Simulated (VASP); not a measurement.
## W2Se3S (an interface model): single point with PBEsol

W2Se3S (an interface model):

```xyz
6
Lattice="3.2658 0.0000 0.0000 -1.6329 2.8283 0.0000 0.0000 0.0000 24.7600" Properties=species:S:1:pos:R:3 pbc="T T T"
Se    1.6329    0.9428    7.5126
Se    1.6329    0.9428   10.8665
Se    0.0000    1.8855   17.2576
W     0.0000    1.8855    9.1889
W     1.6329    0.9428   15.5720
S     0.0000    1.8855   14.0524
```

```
Program                : VASP 6.6.1
Task                   : single point
Functional             : PBEsol
Potentials or basis    : VASP PAW PBE potentials, release 64 (Se, W_sv, S)
Cutoff                 : 400 eV
k mesh                 : 12 × 12 × 1
Occupations            : gaussian, width 0.04 eV
Spin                   : no spin polarisation
Dipole correction      : yes
Further INCAR settings : ALGO = Normal; EDIFF = 1e-06; NBANDS = 35; NELMDL = -8
```

```
Largest force          : 0.102 eV/Å
Band gap on the k mesh : 0.95 eV
```

Forces in eV/Å, atoms in the order of the input:
```
Se   0.000  0.000 -0.025
Se   0.000  0.000  0.028
Se   0.000  0.000  0.023
W    0.000  0.000 -0.010
W    0.000  0.000 -0.102
S    0.000  0.000  0.086
```

Levels at points of the mesh, in eV from the valence-band top:
| k point | band 23 | band 24 | band 25 | band 26 | band 27 | band 28 | band 29 | band 30 |
| --- | --- | --- | --- | --- | --- | --- | --- | --- |
| (0.00, 0.00, 0.00) | -1.15 | -1.15 | -0.72 | -0.01 | 2.25 | 2.25 | 2.55 | 2.55 |
| (0.50, 0.00, 0.00) | -1.74 | -1.54 | -1.03 | -0.83 | 1.91 | 2.29 | 2.55 | 2.87 |

Run time: 3.5 min on 1 thread of Intel(R) Xeon(R) Processor (Emerald Rapids), with other jobs on the host, peak memory 0.34 GiB.

Caveat: the PAW data sets were made with another functional, which shifts forces and pressure a little; spin-orbit coupling is left out, which moves the levels of the heavy elements.
